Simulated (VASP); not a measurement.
# PtSe2 (P-3m1) in VASP: a series of runs

PtSe2 is run at these levels: r2SCAN; tasks: single point.

All numbers are computed with VASP 6.6.1; they aren't measurements. Logs are shortened: lines on timing, memory, paths and dates and some standing lists are left out, and cuts for length are marked.

### 1 The cell of the first run

Symmetry: P-3m1, No. 164, trigonal system. Conventional cell: a = 3.821 Å, b = 3.821 Å, c = 5.194 Å, α = 90.00°, β = 90.00°, γ = 120.00°. Within 3.4 Å of Pt (site symmetry -3m) lie 6 Se at 2.56 Å. Se (site symmetry 3m) has 3 Pt at 2.56 Å and 6 Se at 3.41 Å within 3.5 Å.

### 2 Single point, r2SCAN

File POSCAR:

```
PtSe2
1.0
    3.8207702553      0.0000000000      0.0000000000
   -1.9103851276      3.3088855357      0.0000000000
    0.0000000000      0.0000000000      5.1935389452
Pt Se
1 2
Direct
    0.0000000000      0.0000000000      0.0000000000
    0.3333333333      0.6666666667      0.2500000000
    0.6666666667      0.3333333333      0.7500000000
```

File INCAR.step1:

```
SYSTEM = PtSe2
PREC     = Accurate       ! precision mode
ENCUT    = 520            ! plane-wave cutoff, eV
ISMEAR   = -1             ! smearing method
SIGMA    = 0.15           ! smearing width, eV
LREAL    = .FALSE.        ! projectors in reciprocal space
LASPH    = .TRUE.         ! aspherical terms in the spheres
NELM     = 100            ! most SCF steps
NBANDS   = 18             ! bands
GGA      = PE             ! functional
ALGO     = Normal         ! electronic algorithm
EDIFF    = 1E-4           ! SCF threshold, eV
LWAVE    = .TRUE.         ! write WAVECAR
LCHARG   = .FALSE.        ! write CHGCAR
```

File INCAR.step2:

```
SYSTEM = PtSe2
PREC     = Accurate       ! precision mode
ENCUT    = 520            ! plane-wave cutoff, eV
EDIFF    = 1E-6           ! SCF threshold, eV
ISMEAR   = -1             ! smearing method
SIGMA    = 0.15           ! smearing width, eV
LREAL    = .FALSE.        ! projectors in reciprocal space
LASPH    = .TRUE.         ! aspherical terms in the spheres
NELM     = 100            ! most SCF steps
ALGO     = Normal         ! electronic algorithm
ISIF     = 2              ! what is computed and relaxed
LWAVE    = .FALSE.        ! write WAVECAR
LCHARG   = .FALSE.        ! write CHGCAR
METAGGA  = R2SCAN         ! meta-GGA
LMIXTAU  = .TRUE.       
NBANDS   = 18             ! bands
ISTART   = 1
```

File KPOINTS:

```
Automatic mesh
0
G
  9 9 6
  0 0 0
```

Potentials or basis: VASP PAW PBE potentials, release 64 (Pt, Se).

The run is started by

```sh
cat potpaw_PBE.64/Pt/POTCAR potpaw_PBE.64/Se/POTCAR > POTCAR
cp INCAR.step1 INCAR
mpirun -np 1 vasp_std > vasp.out
cp INCAR.step2 INCAR
mpirun -np 1 vasp_std > vasp.out
```

OUTCAR:

```text
SYSTEM = PtSe2
   PREC = Accurate
   ENCUT = 520
   EDIFF = 1E-6
   ISMEAR = -1
   LREAL = .FALSE.
   LASPH = .TRUE.
   NELM = 100
   ISIF = 2
   METAGGA = R2SCAN
   ISTART = 1

 ion  position               nearest neighbor table
   1  0.000  0.000  0.000-   2 2.56   3 2.56   3 2.56   2 2.56   3 2.56   2 2.56
   2  0.333  0.667  0.250-   1 2.56   1 2.56   1 2.56
   3  0.667  0.333  0.750-   1 2.56   1 2.56   1 2.56

  LATTYP: Found a hexagonal cell.
 ALAT       =     3.8207702553
 C/A-ratio  =     1.3592910848

  Lattice vectors:

 A1 = (   3.8207702553,   0.0000000000,   0.0000000000)
 A2 = (  -1.9103851276,   3.3088855357,   0.0000000000)
 A3 = (   0.0000000000,   0.0000000000,   5.1935389452)

Analysis of symmetry for initial positions (statically):
=====================================================================
 Subroutine PRICEL returns:
 Original cell was already a primitive cell.

 Routine SETGRP: Setting up the symmetry group for a
 hexagonal supercell.

 Subroutine GETGRP returns: Found 12 space group operations
 (whereof 12 operations were pure point group operations)
 out of a pool of 24 trial point group operations.

The static configuration has the point symmetry D_3d.

Analysis of symmetry for dynamics (positions and initial velocities):
=====================================================================
 Subroutine PRICEL returns:
 Original cell was already a primitive cell.

 Routine SETGRP: Setting up the symmetry group for a
 hexagonal supercell.

 Subroutine GETGRP returns: Found 12 space group operations
 (whereof 12 operations were pure point group operations)
 out of a pool of 24 trial point group operations.

The dynamic configuration has the point symmetry D_3d.

 Subroutine INISYM returns: Found 12 space group operations
 (whereof 12 operations are pure point group operations),
 and found     1 'primitive' translations

----------------------------------------------------------------------------------------

                                     Primitive cell

  volume of cell :      65.6593

  direct lattice vectors                    reciprocal lattice vectors
     3.820770255  0.000000000  0.000000000     0.261727331  0.151108279  0.000000000
    -1.910385128  3.308885536  0.000000000     0.000000000  0.302216559  0.000000000
     0.000000000  0.000000000  5.193538945     0.000000000  0.000000000  0.192546934

  length of vectors
     3.820770255  3.820771496  5.193538945     0.302216657  0.302216559  0.192546934

  position of ions in fractional coordinates (direct lattice)
     0.000000000  0.000000000  0.000000000
     0.333333333  0.666666667  0.250000000
     0.666666667  0.333333333  0.750000000

  ion indices of the primitive-cell ions
   primitive index   ion index
                 1           1
                 2           2
                 3           3

----------------------------------------------------------------------------------------

 KPOINTS: Automatic mesh

Automatic generation of k-mesh.
 Grid dimensions read from file:
 generate k-points for:    9    9    6

 Generating k-lattice:

  Cartesian coordinates                     Fractional coordinates (reciprocal lattice)
     0.029080815  0.016789809  0.000000000     0.111111111 -0.000000000  0.000000000
     0.000000000  0.033579618  0.000000000     0.000000000  0.111111111  0.000000000
     0.000000000  0.000000000  0.032091156     0.000000000  0.000000000  0.166666667

  Length of vectors
     0.033579629  0.033579618  0.032091156

  Shift w.r.t. Gamma in fractional coordinates (k-lattice)
     0.000000000  0.000000000  0.000000000

 Subroutine IBZKPT returns following result:
 ===========================================

 Found     62 irreducible k-points:

 Following reciprocal coordinates:
            Coordinates               Weight
  0.000000  0.000000  0.000000      1.000000
  0.111111  0.000000  0.000000      6.000000
  0.222222 -0.000000  0.000000      6.000000
  0.333333  0.000000  0.000000      6.000000
  0.444444 -0.000000  0.000000      6.000000
  0.111111  0.111111  0.000000      6.000000
[... 16 lines left out ...]
  0.222222  0.111111  0.166667     12.000000
 -0.111111  0.333333  0.166667     12.000000
 [... further k-points ...]
   k-points           NKPTS =     62   k-points in BZ     NKDIM =     62   number of bands    NBANDS=     18
   number of dos      NEDOS =    301   number of ions     NIONS =      3
   total plane-waves  NPLWV =  31360
   dimension x,y,z NGX =    28 NGY =   28 NGZ =   40
   dimension x,y,z NGXF=    56 NGYF=   56 NGZF=   80
   ions per type =               1   2
   NGX,Y,Z   is equivalent  to a cutoff of  12.18, 12.18, 12.80 a.u.
   NGXF,Y,Z  is equivalent  to a cutoff of  24.37, 24.37, 25.61 a.u.
 SYSTEM =  PtSe2
   PREC   = accura    normal or accurate (medium, high low for compatibility)
   ISTART =      1    job   : 0-new  1-cont  2-samecut
   ICHARG =      0    charge: 1-file 2-atom 10-const
   ISPIN  =      1    spin polarized calculation?
   LNONCOLLINEAR =      F non collinear calculations
   LSORBIT =      F    spin-orbit coupling
   LASPH  =      T    aspherical Exc in radial PAW
   ENCUT  =  520.0 eV  38.22 Ry    6.18 a.u.   7.10  7.10  9.66*2*pi/ulx,y,z
   NELM   =    100;   NELMIN=  2; NELMDL=  0     # of ELM steps
   EDIFF  = 0.1E-05   stopping-criterion for ELM
   LREAL  =      F    real-space projection
   EDIFFG = 0.1E-04   stopping-criterion for IOM
   NSW    =      0    number of steps for IOM
   IBRION =     -1    ionic relax: 0-MD 1-quasi-New 2-CG
   NFREE  =      0    steps in history (QN), initial steepest desc. (CG)
   ISIF   =      2    stress and relaxation
   ISYM   =      2    0-nonsym 1-usesym 2-fastsym
   POTIM  = 0.5000    time-step for ionic-motion
   TEBEG  =    0.0;   TEEND  =   0.0 temperature during run
   PSTRESS=    0.0 pullay stress
   NELECT =      22.0000    total number of electrons
   NUPDOWN=      -1.0000    fix difference up-down
   EMIN   =  10.00;   EMAX   =-10.00  energy-range for DOS
   EFERMI =   0.00;   METHOD = LEGACY
   ISMEAR =    -1;   SIGMA  =   0.15  broadening in eV -4-tet -1-fermi 0-gaus
   EFERMI_NEDOS =   21; number of points for ismear=-14 and -15
   IALGO  =     38    algorithm
   IMIX   =      4    mixing-type and parameters
     AMIX     =   0.40;   BMIX     =  1.00
     AMIX_MAG =   1.60;   BMIX_MAG =  1.00
  volume/ion in A,a.u.               =      21.89       147.70
  Fermi-wavevector in a.u.,A,eV,Ry     =   1.137061  2.148733 17.591073  1.292907
  Thomas-Fermi vector in A             =   2.273766
   LORBIT       =      0    0 simple, 1 ext, 2 COOP (PROOUT), +10 PAW based schemes
   METAGGA = R2SCAN    functional components
   LHFCALC =     F    Hartree Fock is set to
   AEXX    =    0.0000 exact exchange contribution
   IVDW    =     0    specifies the selected vdW correction
   LEPSILON=     F    determine dielectric tensor
   LRPA    =     F    only Hartree local field effects (RPA)
 non-spin polarized calculation
  energy-cutoff  :      520.00
  volume of cell :       65.66
 maximum number of plane-waves:      1788
   NGX = 15   NGY = 15   NGZ = 19

 number of electron      22.0000002 magnetization

 Free energy of the ion-electron system (eV)
  ---------------------------------------------------
  ext. energy  EPLUGINS =         0.00000000
  ---------------------------------------------------
  free energy    TOTEN  =       -81.44163224 eV

  energy without entropy =      -81.39685062  energy(sigma->0) =      -81.41924143

 E-fermi :   5.2429     XC(G=0): -10.8642

 val. band max:        5.2428810097   @ k =   0.1111   0.0000   0.0000
 cond. band min:       5.3069631827   @ k =   0.0000   0.1111   0.1667
 fundamental gap:      0.0640821731
 Fermi energy:         5.2428824287

 k-point     1 :       0.0000    0.0000    0.0000
  band No.  band energies     occupation
      1     -10.3547      2.00000
      2      -7.8576      2.00000
      3      -1.5049      2.00000
      4      -0.8313      2.00000
      5      -0.8313      2.00000
      6       1.4880      2.00000
[... 10 lines left out ...]
     17      13.0288      0.00000
     18      17.4547      0.00000

 k-point     2 :       0.1111    0.0000    0.0000
  band No.  band energies     occupation
      1     -10.2286      2.00000
      2      -7.9072      2.00000
      3      -1.3493      2.00000
      4      -0.7480      2.00000
      5      -0.7400      2.00000
      6       1.3113      2.00000
[... 10 lines left out ...]
     17      13.4330      0.00000
     18      15.7721      0.00000

 k-point     3 :       0.2222   -0.0000    0.0000
  band No.  band energies     occupation
      1      -9.8756      2.00000
      2      -8.0406      2.00000
      3      -0.9492      2.00000
      4      -0.5345      2.00000
      5      -0.4518      2.00000
      6       0.5733      2.00000
[... 10 lines left out ...]
     17      14.0607      0.00000
     18      14.2469      0.00000

 k-point     4 :       0.3333    0.0000    0.0000
  band No.  band energies     occupation
      1      -9.3784      2.00000
      2      -8.2311      2.00000
      3      -0.9421      2.00000
      4      -0.3129      2.00000
      5      -0.0985      2.00000
      6       0.2139      2.00000
[... 10 lines left out ...]
     17      13.6649      0.00000
     18      14.5276      0.00000

 k-point     5 :       0.4444   -0.0000    0.0000
  band No.  band energies     occupation
      1      -8.8811      2.00000
      2      -8.4827      2.00000
      3      -1.5714      2.00000
      4      -0.2130      2.00000
      5       0.2054      2.00000
      6       1.0558      2.00000
[... 10 lines left out ...]
     17      13.2501      0.00000
     18      16.2030      0.00000

 k-point     6 :       0.1111    0.1111    0.0000
  band No.  band energies     occupation
      1      -9.9889      2.00000
      2      -7.9976      2.00000
      3      -1.0615      2.00000
      4      -0.5911      2.00000
      5      -0.5697      2.00000
      6       0.9779      2.00000
[... 307 lines left out ...]
 k-point    21 :       0.0000    0.4444    0.1667
  band No.  band energies     occupation
      1      -8.9216      2.00000
      2      -8.4086      2.00000
      3      -1.7219      2.00000
      4      -0.2871      2.00000
      5      -0.1630      2.00000
      6       1.1779      2.00000
[... 10 lines left out ...]
     17      14.1974      0.00000
     18      15.7133      0.00000

 k-point    22 :       0.1111    0.1111    0.1667
  band No.  band energies     occupation
      1      -9.9002      2.00000
      2      -8.1517      2.00000
      3      -1.0835      2.00000
      4      -0.6094      2.00000
      5      -0.3392      2.00000
      6       0.9226      2.00000
[... 10 lines left out ...]
     17      13.8530      0.00000
     18      14.2300      0.00000

 k-point    23 :       0.2222    0.1111    0.1667
  band No.  band energies     occupation
      1      -9.4736      2.00000
      2      -8.2776      2.00000
      3      -0.6977      2.00000
      4      -0.4491      2.00000
      5      -0.2811      2.00000
      6       0.5109      2.00000
[... 10 lines left out ...]
     17      13.8881      0.00000
     18      14.5949      0.00000

 k-point    24 :      -0.1111    0.3333    0.1667
  band No.  band energies     occupation
      1      -9.5016      2.00000
      2      -8.2243      2.00000
      3      -1.0149      2.00000
      4      -0.5151      2.00000
      5      -0.1462      2.00000
      6       0.3403      2.00000
[... 10 lines left out ...]
     17      13.5520      0.00000
     18      15.2890      0.00000

 [... further k-points ...]

------------------------ aborting loop because EDIFF is reached ----------------------------------------

  FORCE on cell =-STRESS in cart. coord.  units (eV):
  Direction    XX          YY          ZZ          XY          YZ          ZX
  --------------------------------------------------------------------------------------
  -------------------------------------------------------------------------------------
  Total       -2.1933236     -2.1933255     -1.0237593     -0.0000000     -0.0000000     -0.0000000
  in kB      -53.5201397    -53.5201860    -24.9811479     -0.0000000     -0.0000000     -0.0000000
  external PRESSURE =     -44.0071579 kB  Pullay stress =       0.0000000 kB

 VOLUME and BASIS-vectors are now :
 -----------------------------------------------------------------------------
  energy-cutoff  :      520.00
  volume of cell :       65.66
      direct lattice vectors                 reciprocal lattice vectors
     3.820770255  0.000000000  0.000000000     0.261727331  0.151108279  0.000000000
    -1.910385128  3.308885536  0.000000000     0.000000000  0.302216559  0.000000000
     0.000000000  0.000000000  5.193538945     0.000000000  0.000000000  0.192546934

 POSITION                                       TOTAL-FORCE (eV/Angst)
 -----------------------------------------------------------------------------------
      0.00000      0.00000      0.00000         0.000000      0.000000      0.000000
     -0.00000      2.20592      1.29838        -0.000000      0.000000     -0.462538
      1.91039      1.10296      3.89515         0.000000     -0.000000      0.462538
 -----------------------------------------------------------------------------------
    total drift:                               -0.000000     -0.000000     -0.000000

  FREE ENERGIE OF THE ION-ELECTRON SYSTEM (eV)
  ---------------------------------------------------
  free  energy   TOTEN  =       -81.4416322446 eV

  energy  without entropy=      -81.3968506174  energy(sigma->0) =      -81.41924143
```

Wall time 1.8 min (1 thread of Intel Xeon Platinum 8488C (Sapphire Rapids), shared host); peak memory 0.23 GiB.

What came out:

* Free energy: -81.4416 eV
* Pressure: -4.4 GPa
* Largest force: 0.463 eV/Å
* Band gap on the k mesh: zero (bands 11 and 12 overlap by 0.22 eV)

Forces in eV/Å, atoms in the order of the input:
```
Pt   0.000  0.000  0.000
Se   0.000  0.000 -0.463
Se   0.000  0.000  0.463
```

Stress tensor (GPa, compression positive):
```
-5.35  0.00  0.00
 0.00 -5.35  0.00
 0.00  0.00 -2.50
```

Levels at points of the mesh, in eV from the Fermi level:
| k point | band 7 | band 8 | band 9 | band 10 | band 11 | band 12 | band 13 | band 14 | band 15 | band 16 |
| --- | --- | --- | --- | --- | --- | --- | --- | --- | --- | --- |
| (0.00, 0.00, 0.00) | -3.75 | -2.46 | -1.04 | -1.04 | 0.38 | 1.46 | 1.46 | 4.27 | 4.27 | 7.79 |
| (0.00, 0.00, 0.50) | -3.78 | -2.69 | -1.73 | -1.44 | -1.44 | 2.19 | 2.19 | 5.32 | 6.30 | 7.23 |

Caveat: the cell stands under tension; the PAW data sets were made with another functional, which shifts forces and pressure a little; spin-orbit coupling is left out, which moves the levels of the heavy elements.

### 3 Single point, r2SCAN

This run uses another cell than the first one, of 22.70 Å³/atom.

File POSCAR:

```
PtSe2
1.0
    3.8673696071      0.0000000000      0.0000000000
   -1.9336848035      3.3492417756      0.0000000000
    0.0000000000      0.0000000000      5.2568810287
Pt Se
1 2
Direct
    0.0000000000      0.0000000000      0.0000000000
    0.3333333333      0.6666666667      0.2500000000
    0.6666666667      0.3333333333      0.7500000000
```

File INCAR.step1:

```
SYSTEM = PtSe2
PREC = Accurate
ENCUT = 520
ISMEAR = -1
SIGMA = 0.15
LREAL = .False.
LASPH = .True.
NELM = 60
NBANDS = 18
GGA = PE
ALGO = Normal
EDIFF = 1E-4
LWAVE = .True.
LCHARG = .False.
```

File INCAR.step2:

```
SYSTEM = PtSe2
PREC = Accurate
ENCUT = 520
EDIFF = 1E-7
ISMEAR = -1
SIGMA = 0.15
LREAL = .False.
LASPH = .True.
NELM = 60
ALGO = Normal
ISIF = 2
LWAVE = .False.
LCHARG = .False.
METAGGA = R2SCAN
LMIXTAU = .True.
NBANDS = 18
ISTART = 1
```

File KPOINTS:

```
regular mesh
0
Gamma
  9 9 6
  0 0 0
```

Potentials or basis: VASP PAW PBE potentials, release 64 (Pt, Se).

The run is started by

```sh
cat potpaw_PBE.64/Pt/POTCAR potpaw_PBE.64/Se/POTCAR > POTCAR
cp INCAR.step1 INCAR
mpirun -np 1 vasp_std > vasp.out
cp INCAR.step2 INCAR
mpirun -np 1 vasp_std > vasp.out
```

Run time: 3 min. Hardware: 1 thread of Intel Xeon Platinum 8488C (Sapphire Rapids), shared host; peak memory 0.24 GiB.

Results (log left out):

```yaml
Free_energy: -81.3490 eV
Pressure: -7.7 GPa
Largest_force: 0.792 eV/Å
Band_gap_on_the_k_mesh: zero (bands 11 and 12 overlap by 0.21 eV)
```

Forces in eV/Å, atoms in the order of the input:
```
Pt   0.000  0.000  0.000
Se   0.000  0.000 -0.792
Se   0.000  0.000  0.792
```

Stress tensor (GPa, compression positive):
```
-9.03  0.00  0.00
 0.00 -9.03  0.00
 0.00  0.00 -5.12
```

Levels at points of the mesh, in eV from the Fermi level:
```tsv
k point	band 7	band 8	band 9	band 10	band 11	band 12	band 13	band 14	band 15	band 16
(0.00, 0.00, 0.00)	-3.55	-2.34	-0.98	-0.98	0.38	1.41	1.41	4.04	4.36	7.80
(0.00, 0.00, 0.50)	-3.57	-2.54	-1.72	-1.36	-1.36	2.09	2.09	5.34	6.05	7.26
```

Caveat: the cell stands under tension; the PAW data sets were made with another functional, which shifts forces and pressure a little; spin-orbit coupling is left out, which moves the levels of the heavy elements.

The gap in the log of VASP goes by the Fermi energy; the results here count the filled bands.